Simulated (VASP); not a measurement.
# ZrNb2N4 (I-42m) in VASP: single point with PBE

Aim: the single point of ZrNb2N4 with PBE.

All numbers are computed with VASP 6.6.1; they aren't measurements. Logs are shortened: lines on timing, memory, paths and dates and some standing lists are left out, and cuts for length are marked.

**1. The cell of the first run**

The structure is tetragonal, space group I-42m (No. 121). The conventional cell has a = 4.729 Å, b = 4.729 Å, c = 9.967 Å, α = 90.00°, β = 90.00°, γ = 90.00°. Within 2.8 Å of Zr (site symmetry -42m) lie 4 N at 2.10 Å. Nb (site symmetry -4) has 4 N at 2.00 Å within 2.6 Å. N (site symmetry m) has 2 Nb at 2.00 Å and 1 Zr at 2.10 Å within 2.6 Å.

The cell was generated, and may not be a known phase.

**2. Single point, PBE**

INCAR

```
  PREC = Accurate
  ENCUT = 600
  EDIFF = 1E-6
  ISMEAR = 0
  SIGMA = 0.15
  LREAL = False
  LASPH = True
  NELM = 120
  ALGO = Normal
  ISIF = 2
  LWAVE = False
  LCHARG = False
  GGA = PE
  NBANDS = 38
  GGA_COMPAT = False
```

KPOINTS

```
regular mesh
0
Gamma
  4 4 4
```

POSCAR

```
ZrNb2N4
1.0
   -2.3645787053      2.3645787053      4.9836149301
    2.3645787053     -2.3645787053      4.9836149301
    2.3645787053      2.3645787053     -4.9836149301
Zr Nb N
1 2 4
Direct
    0.5000000000      0.5000000000      0.0000000000
    0.7500000000      0.2500000000      0.5000000000
    0.2500000000      0.7500000000      0.5000000000
    0.5936499470      0.5936499470      0.4687668589
    0.1248830880      0.1248830880      0.5312331411
    0.4063500530      0.8751169120      0.0000000000
    0.8751169120      0.4063500530      0.0000000000
```

Potentials or basis: VASP PAW PBE potentials, release 64 (Zr_sv, Nb_sv, N).

Started as:

```console
> cat potpaw_PBE.64/Zr_sv/POTCAR potpaw_PBE.64/Nb_sv/POTCAR potpaw_PBE.64/N/POTCAR > POTCAR
> mpirun -np 1 vasp_std > vasp.out
```

OUTCAR:

```text
PREC = Accurate
   ENCUT = 600
   EDIFF = 1E-6
   ISMEAR = 0
   LREAL = False
   LASPH = True
   NELM = 120
   ISIF = 2
   GGA = PE

 ion  position               nearest neighbor table
   1  0.500  0.500  0.000-   4 2.10   6 2.10   7 2.10   5 2.10   2 3.44   3 3.44   2 3.44   3 3.44
                             3 3.44   2 3.44   3 3.44   2 3.44
   2  0.750  0.250  0.500-   5 2.00   7 2.00   6 2.00   4 2.00   1 3.44   1 3.44   1 3.44   1 3.44

   3  0.250  0.750  0.500-   5 2.00   6 2.00   7 2.00   4 2.00   1 3.44   1 3.44   1 3.44   1 3.44

   4  0.594  0.594  0.469-   2 2.00   3 2.00   1 2.10
   5  0.125  0.125  0.531-   2 2.00   3 2.00   1 2.10
   6  0.406  0.875  0.000-   2 2.00   3 2.00   1 2.10
   7  0.875  0.406  0.000-   3 2.00   2 2.00   1 2.10

  LATTYP: Found a body centered tetragonal cell.
 ALAT       =     4.7291574106
 C/A-ratio  =     2.1076122012

  Lattice vectors:

 A1 = (  -2.3645787053,   2.3645787053,   4.9836149301)
 A2 = (   2.3645787053,  -2.3645787053,   4.9836149301)
 A3 = (   2.3645787053,   2.3645787053,  -4.9836149301)

Analysis of symmetry for initial positions (statically):
=====================================================================
 Subroutine PRICEL returns:
 Original cell was already a primitive cell.

 Routine SETGRP: Setting up the symmetry group for a
 body centered tetragonal supercell.

 Subroutine GETGRP returns: Found  8 space group operations
 (whereof  8 operations were pure point group operations)
 out of a pool of 16 trial point group operations.

The static configuration has the point symmetry D_2d.

Analysis of symmetry for dynamics (positions and initial velocities):
=====================================================================
 Subroutine PRICEL returns:
 Original cell was already a primitive cell.

 Routine SETGRP: Setting up the symmetry group for a
 body centered tetragonal supercell.

 Subroutine GETGRP returns: Found  8 space group operations
 (whereof  8 operations were pure point group operations)
 out of a pool of 16 trial point group operations.

The dynamic configuration has the point symmetry D_2d.

 Subroutine INISYM returns: Found  8 space group operations
 (whereof  8 operations are pure point group operations),
 and found     1 'primitive' translations

----------------------------------------------------------------------------------------

                                     Primitive cell

  volume of cell :     111.4582

  direct lattice vectors                    reciprocal lattice vectors
    -2.364578705  2.364578705  4.983614930     0.000000000  0.211454158  0.100328779
     2.364578705 -2.364578705  4.983614930     0.211454158  0.000000000  0.100328779
     2.364578705  2.364578705 -4.983614930     0.211454158  0.211454158  0.000000000

  length of vectors
     6.001573350  6.001573350  6.001573350     0.234048553  0.234048553  0.299041339

  position of ions in fractional coordinates (direct lattice)
     0.500000000  0.500000000  0.000000000
     0.750000000  0.250000000  0.500000000
     0.250000000  0.750000000  0.500000000
     0.593649947  0.593649947  0.468766859
     0.124883088  0.124883088  0.531233141
     0.406350053  0.875116912  0.000000000
     0.875116912  0.406350053  0.000000000

  ion indices of the primitive-cell ions
   primitive index   ion index
                 1           1
                 2           2
                 3           3
                 4           4
                 5           5
                 6           6
                 7           7

----------------------------------------------------------------------------------------

 KPOINTS: regular mesh

Automatic generation of k-mesh.
 Grid dimensions read from file:
 generate k-points for:    4    4    4

 Generating k-lattice:

  Cartesian coordinates                     Fractional coordinates (reciprocal lattice)
     0.000000000  0.052863540  0.025082195     0.250000000  0.000000000  0.000000000
     0.052863540  0.000000000  0.025082195     0.000000000  0.250000000  0.000000000
     0.052863540  0.052863540  0.000000000     0.000000000  0.000000000  0.250000000

  Length of vectors
     0.058512138  0.058512138  0.074760335

  Shift w.r.t. Gamma in fractional coordinates (k-lattice)
     0.000000000  0.000000000  0.000000000

 Subroutine IBZKPT returns following result:
 ===========================================

 Found     13 irreducible k-points:

 Following reciprocal coordinates:
            Coordinates               Weight
  0.000000  0.000000  0.000000      1.000000
  0.250000  0.000000  0.000000      8.000000
  0.500000  0.000000  0.000000      4.000000
  0.250000  0.250000  0.000000      8.000000
  0.500000  0.250000  0.000000     16.000000
 -0.250000  0.250000  0.000000      4.000000
  0.500000  0.500000  0.000000      2.000000
  0.250000  0.250000  0.250000      2.000000
 -0.250000  0.250000  0.250000      4.000000
  0.500000  0.500000  0.250000      4.000000
 -0.250000  0.500000  0.250000      8.000000
 -0.250000 -0.250000  0.250000      2.000000
  0.500000  0.500000  0.500000      1.000000
   k-points           NKPTS =     13   k-points in BZ     NKDIM =     13   number of bands    NBANDS=     38
   number of dos      NEDOS =    301   number of ions     NIONS =      7
   total plane-waves  NPLWV = 110592
   dimension x,y,z NGX =    48 NGY =   48 NGZ =   48
   dimension x,y,z NGXF=    96 NGYF=   96 NGZF=   96
   ions per type =               1   2   4
   NGX,Y,Z   is equivalent  to a cutoff of  13.30, 13.30, 13.30 a.u.
   NGXF,Y,Z  is equivalent  to a cutoff of  26.59, 26.59, 26.59 a.u.
 SYSTEM =  unknown system
   PREC   = accura    normal or accurate (medium, high low for compatibility)
   ISTART =      0    job   : 0-new  1-cont  2-samecut
   ICHARG =      2    charge: 1-file 2-atom 10-const
   ISPIN  =      1    spin polarized calculation?
   LNONCOLLINEAR =      F non collinear calculations
   LSORBIT =      F    spin-orbit coupling
   LASPH  =      T    aspherical Exc in radial PAW
   ENCUT  =  600.0 eV  44.10 Ry    6.64 a.u.  11.99 11.99 11.99*2*pi/ulx,y,z
   NELM   =    120;   NELMIN=  2; NELMDL= -5     # of ELM steps
   EDIFF  = 0.1E-05   stopping-criterion for ELM
   LREAL  =      F    real-space projection
   EDIFFG = 0.1E-04   stopping-criterion for IOM
   NSW    =      0    number of steps for IOM
   IBRION =     -1    ionic relax: 0-MD 1-quasi-New 2-CG
   NFREE  =      0    steps in history (QN), initial steepest desc. (CG)
   ISIF   =      2    stress and relaxation
   ISYM   =      2    0-nonsym 1-usesym 2-fastsym
   POTIM  = 0.5000    time-step for ionic-motion
   TEBEG  =    0.0;   TEEND  =   0.0 temperature during run
   PSTRESS=    0.0 pullay stress
   NELECT =      58.0000    total number of electrons
   NUPDOWN=      -1.0000    fix difference up-down
   EMIN   =  10.00;   EMAX   =-10.00  energy-range for DOS
   EFERMI =   0.00;   METHOD = LEGACY
   ISMEAR =     0;   SIGMA  =   0.15  broadening in eV -4-tet -1-fermi 0-gaus
   EFERMI_NEDOS =   21; number of points for ismear=-14 and -15
   IALGO  =     38    algorithm
   IMIX   =      4    mixing-type and parameters
     AMIX     =   0.40;   BMIX     =  1.00
     AMIX_MAG =   1.60;   BMIX_MAG =  1.00
  volume/ion in A,a.u.               =      15.92       107.45
  Fermi-wavevector in a.u.,A,eV,Ry     =   1.316781  2.488355 23.591301  1.733912
  Thomas-Fermi vector in A             =   2.446869
   LORBIT       =      0    0 simple, 1 ext, 2 COOP (PROOUT), +10 PAW based schemes
   GGA     = PE    functional components
   LHFCALC =     F    Hartree Fock is set to
   AEXX    =    0.0000 exact exchange contribution
   IVDW    =     0    specifies the selected vdW correction
   LEPSILON=     F    determine dielectric tensor
   LRPA    =     F    only Hartree local field effects (RPA)
 non-spin polarized calculation
 Gauss-broadening in eV      SIGMA  =   0.15
  energy-cutoff  :      600.00
  volume of cell :      111.46
 maximum number of plane-waves:      3752
   NGX = 23   NGY = 23   NGZ = 23

 number of electron      57.9999998 magnetization

 Free energy of the ion-electron system (eV)
  ---------------------------------------------------
  ext. energy  EPLUGINS =         0.00000000
  ---------------------------------------------------
  free energy    TOTEN  =       -68.07358881 eV

  energy without entropy =      -68.01303433  energy(sigma->0) =      -68.04331157

 E-fermi :   6.8103     XC(G=0): -10.2803

 val. band max:        6.7868235278   @ k =  -0.2500  -0.2500   0.2500
 cond. band min:       6.8109774371   @ k =   0.5000   0.5000   0.5000
 fundamental gap:      0.0241539093
 Fermi energy:         6.8103166851

 k-point     1 :       0.0000    0.0000    0.0000
  band No.  band energies     occupation
      1     -49.2147      2.00000
      2     -49.1749      2.00000
      3     -42.7567      2.00000
      4     -25.5608      2.00000
      5     -25.5608      2.00000
      6     -25.3892      2.00000
[... 30 lines left out ...]
     37      10.0576      0.00000
     38      10.2372      0.00000

 k-point     2 :       0.2500    0.0000    0.0000
  band No.  band energies     occupation
      1     -49.2088      2.00000
      2     -49.1807      2.00000
      3     -42.7567      2.00000
      4     -25.5215      2.00000
      5     -25.5205      2.00000
      6     -25.3845      2.00000
[... 30 lines left out ...]
     37       9.8254      0.00000
     38      10.1595      0.00000

 k-point     3 :       0.5000    0.0000    0.0000
  band No.  band energies     occupation
      1     -49.1948      2.00000
      2     -49.1947      2.00000
      3     -42.7567      2.00000
      4     -25.4311      2.00000
      5     -25.4304      2.00000
      6     -25.4168      2.00000
[... 30 lines left out ...]
     37      10.4101      0.00000
[... 330 lines left out ...]
 k-point    12 :      -0.2500   -0.2500    0.2500
  band No.  band energies     occupation
      1     -49.2146      2.00000
      2     -49.1750      2.00000
      3     -42.7568      2.00000
      4     -25.5618      2.00000
      5     -25.5618      2.00000
      6     -25.3859      2.00000
[... 30 lines left out ...]
     37       9.7326      0.00000
     38      10.8719      0.00000

 k-point    13 :       0.5000    0.5000    0.5000
  band No.  band energies     occupation
      1     -49.2146      2.00000
      2     -49.1750      2.00000
      3     -42.7569      2.00000
      4     -25.5628      2.00000
      5     -25.5628      2.00000
      6     -25.3825      2.00000
[... 30 lines left out ...]
     37      10.0952      0.00000
     38      10.7262      0.00000

------------------------ aborting loop because EDIFF is reached ----------------------------------------

  FORCE on cell =-STRESS in cart. coord.  units (eV):
  Direction    XX          YY          ZZ          XY          YZ          ZX
  --------------------------------------------------------------------------------------
  -------------------------------------------------------------------------------------
  Total       -0.2355848     -0.2355848      0.0552520      0.0000000      0.0000000      0.0000000
  in kB       -3.3864592     -3.3864592      0.7942307      0.0000000      0.0000000      0.0000000
  external PRESSURE =      -1.9928959 kB  Pullay stress =       0.0000000 kB

 VOLUME and BASIS-vectors are now :
 -----------------------------------------------------------------------------
  energy-cutoff  :      600.00
  volume of cell :      111.46
      direct lattice vectors                 reciprocal lattice vectors
    -2.364578705  2.364578705  4.983614930     0.000000000  0.211454158  0.100328779
     2.364578705 -2.364578705  4.983614930     0.211454158  0.000000000  0.100328779
     2.364578705  2.364578705 -4.983614930     0.211454158  0.211454158  0.000000000

 POSITION                                       TOTAL-FORCE (eV/Angst)
 -----------------------------------------------------------------------------------
      0.00000      0.00000      4.98361        -0.000000      0.000000     -0.000000
     -0.00000      2.36458      2.49181        -0.000000      0.000000     -0.000000
      2.36458     -0.00000      2.49181        -0.000000      0.000000      0.000000
      1.10844      1.10844      3.58089        -0.002667     -0.002667     -0.029734
      1.25614      1.25614     -1.40272         0.002667      0.002667     -0.029734
      1.10844     -1.10844      6.38634        -0.002667      0.002667      0.029734
     -1.10844      1.10844      6.38634         0.002667     -0.002667      0.029734
 -----------------------------------------------------------------------------------
    total drift:                                0.000000      0.000000      0.000001

  FREE ENERGIE OF THE ION-ELECTRON SYSTEM (eV)
  ---------------------------------------------------
  free  energy   TOTEN  =       -68.0735888089 eV

  energy  without entropy=      -68.0130343293  energy(sigma->0) =      -68.04331157
```

Wall time 2.4 min (1 thread of Intel Xeon 8481C, shared host); peak memory 0.35 GiB.

What came out:

| Property | Result |
| --- | --- |
| Free energy | -68.0736 eV |
| Pressure | -0.2 GPa |
| Largest force | 0.030 eV/Å |
| Band gap on the k mesh | zero (bands 29 and 30 overlap by 0.95 eV) |

Forces on the atoms (eV/Å):
```
Zr   0.000  0.000  0.000
Nb   0.000  0.000  0.000
Nb   0.000  0.000  0.000
N   -0.003 -0.003 -0.030
N    0.003  0.003 -0.030
N   -0.003  0.003  0.030
N    0.003 -0.003  0.030
```

Stress tensor (GPa, compression positive):
```
-0.34  0.00  0.00
 0.00 -0.34  0.00
 0.00  0.00  0.08
```

Caveat: the k points lie up to 0.37 Å⁻¹ apart, too coarse for converged energies and pressures of a metal.

The gap in the log of VASP goes by the Fermi energy; the results here count the filled bands.